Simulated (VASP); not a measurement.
Here is a VASP 6.6.1 calculation.

The input INCAR:

```
SYSTEM = YN
  ALGO = Normal
  EDIFF = 1E-6
  ENCUT = 600
  GGA = PE
  GGA_COMPAT = .FALSE.
  ISIF = 2
  ISMEAR = 0
  LASPH = .TRUE.
  LCHARG = .FALSE.
  LREAL = .FALSE.
  LWAVE = .FALSE.
  NBANDS = 15
  NELM = 120
  PREC = Accurate
  SIGMA = 0.013000000000000001
```

The input KPOINTS:

```
k-points
0
G
  9 9 9
  0 0 0
```

Contents of POSCAR:

```
YN
1.0
    0.0000000000      2.6479930000      2.6479930000
    2.6479930000      0.0000000000      2.6479930000
    2.6479930000      2.6479930000      0.0000000000
Y N
1 1
Direct
    0.0000000000      0.0000000000      0.0000000000
    0.2500000000      0.2500000000      0.2500000000
```

Potentials or basis: VASP PAW PBE potentials, release 64 (Y_sv, N).

Command:

```sh
$ cat potpaw_PBE.64/Y_sv/POTCAR potpaw_PBE.64/N/POTCAR > POTCAR
$ mpirun -np 1 vasp_std > vasp.out
```

Question: Estimate the pressure.

Answer: -1.3 GPa.

Question: Predict the band gap on the k mesh.

Answer: 2.08 eV, indirect (least direct gap 2.32 eV).

A k mesh can miss the band edges. A hybrid or GW would open this gap; PBE tends to underestimate it.

Cost: the PBE single point behind this (2 atoms in its input) needed 32 s (wall time) on one MPI rank of Intel Xeon Platinum 8259CL (Skylake/Cascade Lake). The host was shared, so the time is rough.
